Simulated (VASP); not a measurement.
# Ge2Sb2Te5 in VASP: single point with PBEsol

Aim: the single point of Ge2Sb2Te5 with PBEsol.

Program: VASP 6.6.1. These are calculated values, not measurements. Logs are shortened: lines on timing, memory, paths and dates and some standing lists are left out, and cuts for length are marked.

### 1 The cell of the first run

The typed cell holds 9 atoms: a = 4.202 Å, b = 4.202 Å, c = 17.277 Å, α = 83.02°, β = 83.02°, γ = 60.00°.

### 2 Single point, PBEsol (the part above a cut slid along it)

Input file INCAR:

```
SYSTEM = Ge2Sb2Te5
PREC = Accurate ; ENCUT = 520
EDIFF = 1E-6 ; ISMEAR = 0
SIGMA = 0.15 ; LREAL = .False.
LASPH = .True. ; NELM = 80
ALGO = Normal ; ISIF = 2
LWAVE = .False. ; LCHARG = .False.
GGA = PS ; NBANDS = 44
```

Input file KPOINTS:

```
regular mesh
0
Gamma
  11 11 3
  0 0 0
```

Input file POSCAR:

```
Ge2Sb2Te5
1.0
   -4.2017346381      0.0000000000      0.0000000000
   -2.1008673191     -3.6388089366      0.0000000000
   -2.1006572323     -1.2128150185     17.1060817248
Ge Sb Te
2 2 5
Direct
    0.9432364781      0.9432364781      0.1703075964
   -0.1646809981     -0.1646809981      0.4940924036
    0.0170669380      0.0170669380      0.9488940753
    0.4281885420      0.4281885420      0.7155059247
   -0.2773722600     -0.2773722600      0.8322000000
    0.1289343536      0.1289343536      0.6132582649
    0.6496211264      0.6496211264      0.0511417351
    0.2490477048      0.2490477048      0.2528821737
    0.5295077752      0.5295077752      0.4115178263
```

Potentials or basis: VASP PAW PBE potentials, release 64 (Ge_d, Sb, Te).

On the command line:

```console
$ cat potpaw_PBE.64/Ge_d/POTCAR potpaw_PBE.64/Sb/POTCAR potpaw_PBE.64/Te/POTCAR > POTCAR
$ mpirun -np 1 vasp_std > vasp.out
```

OUTCAR:

```text
SYSTEM = Ge2Sb2Te5
   PREC = Accurate
   ENCUT = 520
   EDIFF = 1E-6
   ISMEAR = 0
   LREAL = .False.
   LASPH = .True.
   NELM = 80
   ISIF = 2
   GGA = PS

 ion  position               nearest neighbor table
   1  0.943  0.943  0.170-   8 2.81   8 2.81   8 2.81   7 3.17   7 3.17   7 3.17
   2  0.835  0.835  0.494-   9 2.81   9 2.81   9 2.81   6 3.17   6 3.17   6 3.17
   3  0.017  0.017  0.949-   7 2.99   7 2.99   7 2.99   5 3.14   5 3.14   5 3.14
   4  0.428  0.428  0.716-   6 2.99   6 2.99   6 2.99   5 3.14   5 3.14   5 3.14
   5  0.723  0.723  0.832-   3 3.14   4 3.14   3 3.14   4 3.14   3 3.14   4 3.14
   6  0.129  0.129  0.613-   4 2.99   4 2.99   4 2.99   2 3.17   2 3.17   2 3.17
   7  0.650  0.650  0.051-   3 2.99   3 2.99   3 2.99   1 3.17   1 3.17   1 3.17
   8  0.249  0.249  0.253-   1 2.81   1 2.81   1 2.81   9 3.64   9 3.64   9 3.64
   9  0.530  0.530  0.412-   2 2.81   2 2.81   2 2.81   8 3.64   8 3.64   8 3.64

  LATTYP: Found a trigonal (rhomboedric) cell.
 ALAT       =    17.2772021188
 COS(alpha) =     0.9704281065

  Lattice vectors:

 A1 = (  -2.1006572323,  -1.2128150185,  17.1060817248)
 A2 = (   2.1010774058,  -1.2128150185,  17.1060817248)
 A3 = (   0.0002100868,   2.4259939181,  17.1060817248)

Analysis of symmetry for initial positions (statically):
=====================================================================
 Subroutine PRICEL returns:
 Original cell was already a primitive cell.

 Routine SETGRP: Setting up the symmetry group for a
 trigonal (rhombohedral) supercell.

 Subroutine GETGRP returns: Found  2 space group operations
 (whereof  2 operations were pure point group operations)
 out of a pool of 12 trial point group operations.

The static configuration has the point symmetry C_1h.

Analysis of symmetry for dynamics (positions and initial velocities):
=====================================================================
 Subroutine PRICEL returns:
 Original cell was already a primitive cell.

 Routine SETGRP: Setting up the symmetry group for a
 trigonal (rhombohedral) supercell.

 Subroutine GETGRP returns: Found  2 space group operations
 (whereof  2 operations were pure point group operations)
 out of a pool of 12 trial point group operations.

The dynamic configuration has the point symmetry C_1h.

 Subroutine INISYM returns: Found  2 space group operations
 (whereof  2 operations are pure point group operations),
 and found     1 'primitive' translations

----------------------------------------------------------------------------------------

                                     Primitive cell

  volume of cell :     261.5402

  direct lattice vectors                    reciprocal lattice vectors
    -4.201734638  0.000000000  0.000000000    -0.237996943  0.137407599 -0.019484298
    -2.100867319 -3.638808937  0.000000000     0.000000000 -0.274815198 -0.019484298
    -2.100657232 -1.212815018 17.106081725     0.000000000  0.000000000  0.058458741

  length of vectors
     4.201734638  4.201734638 17.277202119     0.275505047  0.275505047  0.058458741

  position of ions in fractional coordinates (direct lattice)
     0.943236478  0.943236478  0.170307596
     0.835319002  0.835319002  0.494092404
     0.017066938  0.017066938  0.948894075
     0.428188542  0.428188542  0.715505925
     0.722627740  0.722627740  0.832200000
     0.128934354  0.128934354  0.613258265
     0.649621126  0.649621126  0.051141735
     0.249047705  0.249047705  0.252882174
     0.529507775  0.529507775  0.411517826

  ion indices of the primitive-cell ions
   primitive index   ion index
                 1           1
                 2           2
                 3           3
                 4           4
                 5           5
                 6           6
                 7           7
                 8           8
                 9           9

----------------------------------------------------------------------------------------

 KPOINTS: regular mesh
[... 22 lines left out ...]
|           W    W  A    A  R    R  N N  N  II  N N  N  G       !!!           |
|           W WW W  AAAAAA  RRRRR   N  N N  II  N  N N  G  GGG   !            |
|           WW  WW  A    A  R   R   N   NN  II  N   NN  G    G                |
|           W    W  A    A  R    R  N    N  II  N    N   GGGG   !!!           |
|                                                                             |
|     Your reciprocal lattice and k-lattice belong to different lattice       |
|     classes:                                                                |
|                                                                             |
|        The reciprocal lattice is rhombohedral (trigonal),                   |
|        whereas your k-lattice is base-centered monoclinic.                  |
|                                                                             |
|     Results are often still useful ...                                      |
|                                                                             |
 -----------------------------------------------------------------------------

 WARNING: IBZKPT: internal override: KBLOWUP is changed to .FALSE.
      ... skipping the blow-up phase ...

 Subroutine IBZKPT returns following result:
 ===========================================

 Found    102 irreducible k-points:

 Following reciprocal coordinates:
            Coordinates               Weight
  0.000000  0.000000  0.000000      1.000000
  0.090909  0.000000 -0.000000      4.000000
  0.181818  0.000000 -0.000000      4.000000
  0.272727  0.000000 -0.000000      4.000000
  0.363636  0.000000 -0.000000      4.000000
  0.454545  0.000000 -0.000000      4.000000
[... 16 lines left out ...]
 -0.272727  0.181818  0.000000      4.000000
 -0.181818  0.181818  0.000000      2.000000
 [... further k-points ...]
   k-points           NKPTS =    102   k-points in BZ     NKDIM =    102   number of bands    NBANDS=     44
   number of dos      NEDOS =    301   number of ions     NIONS =      9
   total plane-waves  NPLWV = 131072
   dimension x,y,z NGX =    32 NGY =   32 NGZ =  128
   dimension x,y,z NGXF=    64 NGYF=   64 NGZF=  256
   ions per type =               2   2   5
   NGX,Y,Z   is equivalent  to a cutoff of  12.66, 12.66, 12.32 a.u.
   NGXF,Y,Z  is equivalent  to a cutoff of  25.32, 25.32, 24.63 a.u.
 SYSTEM =  Ge2Sb2Te5
   PREC   = accura    normal or accurate (medium, high low for compatibility)
   ISTART =      0    job   : 0-new  1-cont  2-samecut
   ICHARG =      2    charge: 1-file 2-atom 10-const
   ISPIN  =      1    spin polarized calculation?
   LNONCOLLINEAR =      F non collinear calculations
   LSORBIT =      F    spin-orbit coupling
   LASPH  =      T    aspherical Exc in radial PAW
   ENCUT  =  520.0 eV  38.22 Ry    6.18 a.u.   7.81  7.81 32.12*2*pi/ulx,y,z
   NELM   =     80;   NELMIN=  2; NELMDL= -5     # of ELM steps
   EDIFF  = 0.1E-05   stopping-criterion for ELM
   LREAL  =      F    real-space projection
   EDIFFG = 0.1E-04   stopping-criterion for IOM
   NSW    =      0    number of steps for IOM
   IBRION =     -1    ionic relax: 0-MD 1-quasi-New 2-CG
   NFREE  =      0    steps in history (QN), initial steepest desc. (CG)
   ISIF   =      2    stress and relaxation
   ISYM   =      2    0-nonsym 1-usesym 2-fastsym
   POTIM  = 0.5000    time-step for ionic-motion
   TEBEG  =    0.0;   TEEND  =   0.0 temperature during run
   PSTRESS=    0.0 pullay stress
   NELECT =      68.0000    total number of electrons
   NUPDOWN=      -1.0000    fix difference up-down
   EMIN   =  10.00;   EMAX   =-10.00  energy-range for DOS
   EFERMI =   0.00;   METHOD = LEGACY
   ISMEAR =     0;   SIGMA  =   0.15  broadening in eV -4-tet -1-fermi 0-gaus
   EFERMI_NEDOS =   21; number of points for ismear=-14 and -15
   IALGO  =     38    algorithm
   IMIX   =      4    mixing-type and parameters
     AMIX     =   0.40;   BMIX     =  1.00
     AMIX_MAG =   1.60;   BMIX_MAG =  1.00
  volume/ion in A,a.u.               =      29.06       196.11
  Fermi-wavevector in a.u.,A,eV,Ry     =   1.044877  1.974530 14.854393  1.091767
  Thomas-Fermi vector in A             =   2.179648
   LORBIT       =      0    0 simple, 1 ext, 2 COOP (PROOUT), +10 PAW based schemes
   GGA     = PS    functional components
   LHFCALC =     F    Hartree Fock is set to
   AEXX    =    0.0000 exact exchange contribution
   IVDW    =     0    specifies the selected vdW correction
   LEPSILON=     F    determine dielectric tensor
   LRPA    =     F    only Hartree local field effects (RPA)
 non-spin polarized calculation
 Gauss-broadening in eV      SIGMA  =   0.15
  energy-cutoff  :      520.00
  volume of cell :      261.54
 maximum number of plane-waves:      7068
   NGX = 15   NGY = 15   NGZ = 65

 number of electron      68.0000013 magnetization

 Free energy of the ion-electron system (eV)
  ---------------------------------------------------
  ext. energy  EPLUGINS =         0.00000000
  ---------------------------------------------------
  free energy    TOTEN  =       -36.98393986 eV

  energy without entropy =      -36.96710866  energy(sigma->0) =      -36.97552426

 E-fermi :   6.7025     XC(G=0):  -9.7552

 val. band max:        6.6961032979   @ k =   0.0909   0.0909   0.3333
 cond. band min:       6.7201509532   @ k =   0.4545   0.0000  -0.0000
 fundamental gap:      0.0240476552
 Fermi energy:         6.7024607359

 k-point     1 :       0.0000    0.0000    0.0000
  band No.  band energies     occupation
      1     -18.0625      2.00000
      2     -18.0625      2.00000
      3     -18.0507      2.00000
      4     -18.0507      2.00000
      5     -18.0478      2.00000
      6     -18.0011      2.00000
[... 1117 lines left out ...]
     43       9.9691      0.00000
     44      10.0857      0.00000

 [... further k-points ...]
[... 5 lines left out ...]
  --------------------------------------------------------------------------------------
  -------------------------------------------------------------------------------------
  Total       -0.3059805     -0.3170638      2.9878694      0.0095984     -0.0007062     -0.0012232
  in kB       -1.8744159     -1.9423113     18.3034843      0.0587991     -0.0043263     -0.0074934
  external PRESSURE =       4.8289190 kB  Pullay stress =       0.0000000 kB

 VOLUME and BASIS-vectors are now :
 -----------------------------------------------------------------------------
  energy-cutoff  :      520.00
  volume of cell :      261.54
      direct lattice vectors                 reciprocal lattice vectors
    -4.201734638  0.000000000  0.000000000    -0.237996943  0.137407599 -0.019484298
    -2.100867319 -3.638808937  0.000000000     0.000000000 -0.274815198 -0.019484298
    -2.100657232 -1.212815018 17.106081725     0.000000000  0.000000000  0.058458741

 POSITION                                       TOTAL-FORCE (eV/Angst)
 -----------------------------------------------------------------------------------
     -6.30260     -3.63881      2.91330         0.000778      0.000449      0.087398
     -6.30260     -3.63881      8.45199         0.000613      0.000354      0.038275
     -2.10087     -1.21294     16.23186         0.001692      0.000977     -0.181016
     -4.20173     -2.42587     12.23950         0.000811      0.000468      0.052729
     -6.30260     -3.63881     14.23568        -0.000973     -0.000562     -0.434672
     -2.10087     -1.21294     10.49045        -0.000542     -0.000313     -0.064723
     -4.20173     -2.42587      0.87483        -0.001244     -0.000718      0.324125
     -2.10087     -1.21294      4.32582         0.000267      0.000154      0.233780
     -4.20173     -2.42587      7.03946        -0.001401     -0.000809     -0.055895
 -----------------------------------------------------------------------------------
    total drift:                                0.000758      0.000438     -0.000192

  FREE ENERGIE OF THE ION-ELECTRON SYSTEM (eV)
  ---------------------------------------------------
  free  energy   TOTEN  =       -36.9839398637 eV

  energy  without entropy=      -36.9671086622  energy(sigma->0) =      -36.97552426
```

It took 29 min on 1 thread of Intel Xeon Platinum 8259CL at 2.50GHz (Skylake/Cascade Lake), shared host; peak memory 1.1 GiB.

Results:

| Quantity | Value |
| --- | --- |
| Free energy | -36.9839 eV |
| Pressure | 0.5 GPa |
| Largest force | 0.435 eV/Å |
| Band gap on the k mesh | zero (bands 34 and 35 overlap by 0.08 eV) |

Forces in eV/Å, atoms in the order of the input:
```
Ge   0.001  0.000  0.087
Ge   0.001  0.000  0.038
Sb   0.002  0.001 -0.181
Sb   0.001  0.000  0.053
Te  -0.001 -0.001 -0.435
Te  -0.001  0.000 -0.065
Te  -0.001 -0.001  0.324
Te   0.000  0.000  0.234
Te  -0.001 -0.001 -0.056
```

Stress tensor (GPa, compression positive):
```
-0.19  0.01  0.00
 0.01 -0.19  0.00
 0.00  0.00  1.83
```

Caveat: the cell differs from its parent crystal (the part above a cut slid along it); the PAW data sets were made with another functional, which shifts forces and pressure a little; spin-orbit coupling is left out, which moves the levels of the heavy elements.

The gap in the log of VASP goes by the Fermi energy; the results here count the filled bands.